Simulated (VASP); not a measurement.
# BP (F-43m) in VASP: notebook

Runs on BP. Level: LDA. Tasks: elastic constants.

Everything below comes from runs of VASP 6.6.1. Logs are shortened: lines on timing, memory, paths and dates and some standing lists are left out, and cuts for length are marked.

### Step 1. The cell of the first run

It takes space group F-43m (No. 216, cubic). Conventional cell: a = 4.381 Å, b = 4.381 Å, c = 4.381 Å, α = 90.00°, β = 90.00°, γ = 90.00°. B (site symmetry -43m) has 4 P at 1.90 Å within 2.5 Å. P (site symmetry -43m) has 4 B at 1.90 Å within 2.5 Å.

### Step 2. Elastic constants, LDA

File INCAR:

```
SYSTEM = BP
PREC = Accurate
ENCUT = 600
EDIFF = 1E-8
ISMEAR = 0
SIGMA = 0.01
LREAL = .FALSE.
LASPH = .TRUE.
NELM = 60
ALGO = Normal
ISIF = 3
LWAVE = .FALSE.
LCHARG = .FALSE.
GGA = CA
IBRION = 6
NFREE = 2
POTIM = 0.015
NSW = 1
```

File KPOINTS:

```
Automatic mesh
0
G
  8 8 8
  0 0 0
```

File POSCAR:

```
BP
1.0
    0.0000000000      2.1903666643      2.1903666643
    2.1903666643      0.0000000000      2.1903666643
    2.1903666643      2.1903666643      0.0000000000
B P
1 1
Direct
    0.0000000000      0.0000000000      0.0000000000
    0.7500000000      0.7500000000      0.7500000000
```

Potentials or basis: VASP PAW LDA potentials, release 64 (B, P).

The run is started by

```sh
cat potpaw_LDA.64/B/POTCAR potpaw_LDA.64/P/POTCAR > POTCAR
mpirun -np 1 vasp_std > vasp.out
```

OUTCAR:

```text
SYSTEM = BP
   PREC = Accurate
   ENCUT = 600
   EDIFF = 1E-8
   ISMEAR = 0
   LREAL = .FALSE.
   LASPH = .TRUE.
   NELM = 60
   ISIF = 3
   GGA = CA
   IBRION = 6
   NFREE = 2
   POTIM = 0.015
   NSW = 1

 ion  position               nearest neighbor table
   1  0.000  0.000  0.000-   2 1.90   2 1.90   2 1.90   2 1.90
   2  0.750  0.750  0.750-   1 1.90   1 1.90   1 1.90   1 1.90

  LATTYP: Found a face centered cubic cell.
 ALAT       =     4.3807333286

  Lattice vectors:

 A1 = (   0.0000000000,   2.1903666643,   2.1903666643)
 A2 = (   2.1903666643,   0.0000000000,   2.1903666643)
 A3 = (   2.1903666643,   2.1903666643,   0.0000000000)

Analysis of symmetry for initial positions (statically):
=====================================================================
 Subroutine PRICEL returns:
 Original cell was already a primitive cell.

 Routine SETGRP: Setting up the symmetry group for a
 face centered cubic supercell.

 Subroutine GETGRP returns: Found 24 space group operations
 (whereof 24 operations were pure point group operations)
 out of a pool of 48 trial point group operations.

The static configuration has the point symmetry T_d .

Analysis of symmetry for dynamics (positions and initial velocities):
=====================================================================
 Subroutine PRICEL returns:
 Original cell was already a primitive cell.

 Routine SETGRP: Setting up the symmetry group for a
 face centered cubic supercell.

 Subroutine GETGRP returns: Found 24 space group operations
 (whereof 24 operations were pure point group operations)
 out of a pool of 48 trial point group operations.

The dynamic configuration has the point symmetry T_d .

 Subroutine INISYM returns: Found 24 space group operations
 (whereof 24 operations are pure point group operations),
 and found     1 'primitive' translations

----------------------------------------------------------------------------------------

                                     Primitive cell

  volume of cell :      21.0175

  direct lattice vectors                    reciprocal lattice vectors
     0.000000000  2.190366664  2.190366664    -0.228272283  0.228272283  0.228272283
     2.190366664  0.000000000  2.190366664     0.228272283 -0.228272283  0.228272283
     2.190366664  2.190366664  0.000000000     0.228272283  0.228272283 -0.228272283

  length of vectors
     3.097646243  3.097646243  3.097646243     0.395379193  0.395379193  0.395379193

  position of ions in fractional coordinates (direct lattice)
     0.000000000  0.000000000  0.000000000
     0.750000000  0.750000000  0.750000000

  ion indices of the primitive-cell ions
   primitive index   ion index
                 1           1
                 2           2

----------------------------------------------------------------------------------------

 KPOINTS: Automatic mesh

Automatic generation of k-mesh.
 Grid dimensions read from file:
 generate k-points for:    8    8    8

 Generating k-lattice:

[... 108 lines left out ...]
  ---------------------------------------------------
  free energy    TOTEN  =       -14.32804743 eV

  energy without entropy =      -14.32804743  energy(sigma->0) =      -14.32804743

------------------------ aborting loop because EDIFF is reached ----------------------------------------

  FORCE on cell =-STRESS in cart. coord.  units (eV):
  Direction    XX          YY          ZZ          XY          YZ          ZX
  --------------------------------------------------------------------------------------
  -------------------------------------------------------------------------------------
  Total        1.9466702      1.9466702      1.9466702      0.0000000      0.0000000      0.0000000
  in kB      148.3961076    148.3961076    148.3961076      0.0000000      0.0000000      0.0000000
  external PRESSURE =     148.3961076 kB  Pullay stress =       0.0000000 kB
[... 89 lines left out ...]
  FREE ENERGIE OF THE ION-ELECTRON SYSTEM (eV)
  ---------------------------------------------------
  free  energy   TOTEN  =       -14.2925621554 eV

  energy  without entropy=      -14.2925621554  energy(sigma->0) =      -14.29256216

[... ionic steps 4 to 14 ...]

--------------------------------------- Ionic step       15  -------------------------------------------

 number of electron       8.0000000 magnetization

------------------------ aborting loop because EDIFF is reached ----------------------------------------
[... 67 lines left out ...]
--------------------------------------- Ionic step       17  -------------------------------------------

 number of electron       8.0000000 magnetization

 Free energy of the ion-electron system (eV)
  ---------------------------------------------------
  ext. energy  EPLUGINS =         0.00000000
  ---------------------------------------------------
  free energy    TOTEN  =       -14.32546785 eV

  energy without entropy =      -14.32546785  energy(sigma->0) =      -14.32546785

 E-fermi :   8.8814     XC(G=0): -11.5299

 val. band max:        8.8352322868   @ k =   0.0000   0.0000   0.0000
 cond. band min:       9.8090094628   @ k =   0.0000   0.5000   0.5000
 fundamental gap:      0.9737771760
 Fermi energy:         8.8814266698

 k-point     1 :       0.0000    0.0000    0.0000
  band No.  band energies     occupation
      1      -7.6378      2.00000
      2       8.5911      2.00000
      3       8.7145      2.00000
      4       8.8352      2.00000
      5      12.2012      0.00000
      6      12.2782      0.00000
      7      12.3583      0.00000
      8      17.7444      0.00000
[... 243 lines left out ...]
 k-point    24 :      -0.3750    0.2500    0.1250
  band No.  band energies     occupation
      1      -3.1766      2.00000
      2      -0.3483      2.00000
      3       3.9061      2.00000
      4       5.2474      2.00000
      5      12.7967      0.00000
      6      14.2808      0.00000
      7      17.6647      0.00000
      8      19.0954      0.00000

 [... further k-points ...]

------------------------ aborting loop because EDIFF is reached ----------------------------------------

  FORCE on cell =-STRESS in cart. coord.  units (eV):
  Direction    XX          YY          ZZ          XY          YZ          ZX
  --------------------------------------------------------------------------------------
  -------------------------------------------------------------------------------------
  Total        1.9466132      1.9522136      1.9522136      0.0000000     -0.1744203      0.0000000
  in kB      148.3917582    148.8186858    148.8186858      0.0000000    -13.2961870      0.0000000
  external PRESSURE =     148.6763766 kB  Pullay stress =       0.0000000 kB
[... 17 lines left out ...]
  FREE ENERGIE OF THE ION-ELECTRON SYSTEM (eV)
  ---------------------------------------------------
  free  energy   TOTEN  =       -14.3254678509 eV

  energy  without entropy=      -14.3254678509  energy(sigma->0) =      -14.32546785

 INTERNAL STRAIN TENSORS FROM STRAINED CELLS
 ============================================

 INTERNAL STRAIN TENSOR FOR ION    1 for displacements in x,y,z  (eV/Angst):
          X           Y           Z          XY          YZ          ZX
  --------------------------------------------------------------------------------
  x     0.00000     0.00000    -0.00000    -0.00000   -11.63649     0.00000
  y    -0.00000     0.00000    -0.00000    -0.00000    -0.00000   -11.63647
  z    -0.00000     0.00000    -0.00000   -11.63540    -0.00000     0.00000

 INTERNAL STRAIN TENSORS FROM DISPLACED ATOMS
 ============================================

 INTERNAL STRAIN TENSOR FOR ION    1 for displacements in x,y,z  (eV/Angst):
          X           Y           Z          XY          YZ          ZX
  --------------------------------------------------------------------------------
  x     0.00000     0.00000     0.00000     0.00000   -11.63814     0.00000
  y     0.00000     0.00000     0.00000     0.00000     0.00000   -11.63814
  z     0.00000     0.00000     0.00000   -11.63814     0.00000     0.00000

 INTERNAL STRAIN TENSOR FOR ION    2 for displacements in x,y,z  (eV/Angst):
          X           Y           Z          XY          YZ          ZX
  --------------------------------------------------------------------------------
  x     0.00000     0.00000     0.00000     0.00000    11.62825     0.00000
  y     0.00000     0.00000     0.00000     0.00000     0.00000    11.62825
  z     0.00000     0.00000     0.00000    11.62825     0.00000     0.00000

 Eigenvectors and eigenvalues of the dynamical matrix
 ----------------------------------------------------

   1 f  =   26.443168 THz   166.147324 2PiTHz  882.049135 cm-1   109.360106 meV
             X         Y         Z           dx          dy          dz
      0.000000  0.000000  0.000000     0.000000    0.860986    0.000000
      3.285550  3.285550  3.285550     0.000000   -0.508629    0.000000
[... 21 lines left out ...]
   6 f/i=    0.000786 THz     0.004938 2PiTHz    0.026214 cm-1     0.003250 meV
             X         Y         Z           dx          dy          dz
      0.000000  0.000000  0.000000     0.000000    0.000000   -0.508629
      3.285550  3.285550  3.285550     0.000000    0.000000   -0.860986

--------------------------------------------------------------------------------------------------------

 ELASTIC MODULI CONTR FROM IONIC RELAXATION (kBar)
 Direction    XX          YY          ZZ          XY          YZ          ZX
 --------------------------------------------------------------------------------
 XX           0.0000      0.0000      0.0000      0.0000      0.0000      0.0000
 YY           0.0000      0.0000      0.0000      0.0000      0.0000      0.0000
 ZZ           0.0000      0.0000      0.0000      0.0000      0.0000      0.0000
 XY           0.0000      0.0000      0.0000   -449.9602     -0.0000     -0.0000
 YZ           0.0000      0.0000      0.0000     -0.0000   -449.9602      0.0000
 ZX           0.0000      0.0000      0.0000     -0.0000      0.0000   -449.9602
 --------------------------------------------------------------------------------

 TOTAL ELASTIC MODULI (kBar)
 Direction    XX          YY          ZZ          XY          YZ          ZX
 --------------------------------------------------------------------------------
 XX        4065.5529   1177.7418   1177.7418     -0.0000      0.0000      0.0000
 YY        1177.7418   4065.5529   1177.7418      0.0000      0.0000      0.0000
 ZZ        1177.7418   1177.7418   4065.5529     -0.0000      0.0000      0.0000
 XY          -0.0000      0.0000     -0.0000   2199.3880     -0.0000     -0.0000
 YZ           0.0000      0.0000      0.0000     -0.0000   2199.3880      0.0000
 ZX           0.0000      0.0000      0.0000     -0.0000      0.0000   2199.3880
 --------------------------------------------------------------------------------
```

Wall time 2.9 min (1 thread of Intel Xeon 6975P-C (Granite Rapids), shared host); peak memory 0.2 GiB.

What came out:

- Elastic constants C11, C12, C44: 421, 133, 220 GPa
- Voigt bulk modulus: 229 GPa
- Highest phonon frequency at Γ, LO-TO splitting left out: 882 cm⁻¹

Phonon frequencies in cm⁻¹ (negative: imaginary):
```csv
q point,frequencies
"(0.000, 0.000, 0.000)",0 0 0 882 882 882
```

Elastic tensor in Voigt notation (GPa, in the Cartesian axes of the cell as first typed):
```
421 133 133   0   0   0
133 421 133   0   0   0
133 133 421   0   0   0
  0   0   0 220   0   0
  0   0   0   0 220   0
  0   0   0   0   0 220
```

Clamped-ion elastic tensor (GPa):
```
421 133 133   0   0   0
133 421 133   0   0   0
133 133 421   0   0   0
  0   0   0 265   0   0
  0   0   0   0 265   0
  0   0   0   0   0 265
```

Pressure term: the cell is under a pressure of 14.8 GPa, the mean of the first three numbers on the first "in kB" line of OUTCAR. With IBRION = 6, VASP's tables follow a convention in which the nine constants of the upper-left block (C11, C12, …, C33) lack the cell's pressure, while stability, moduli and sound speeds follow from the slopes of stress against strain, which include it. So 14.8 GPa was added to those nine, and the others, such as C44, are unchanged. That makes C11 421 GPa in place of 407, and the Voigt bulk modulus 229 GPa in place of 214. The table in the OUTCAR excerpt is as VASP printed it.

Caveat: the cell is under stress, which shifts elastic constants.

(Part 1 of 2 ends here.)
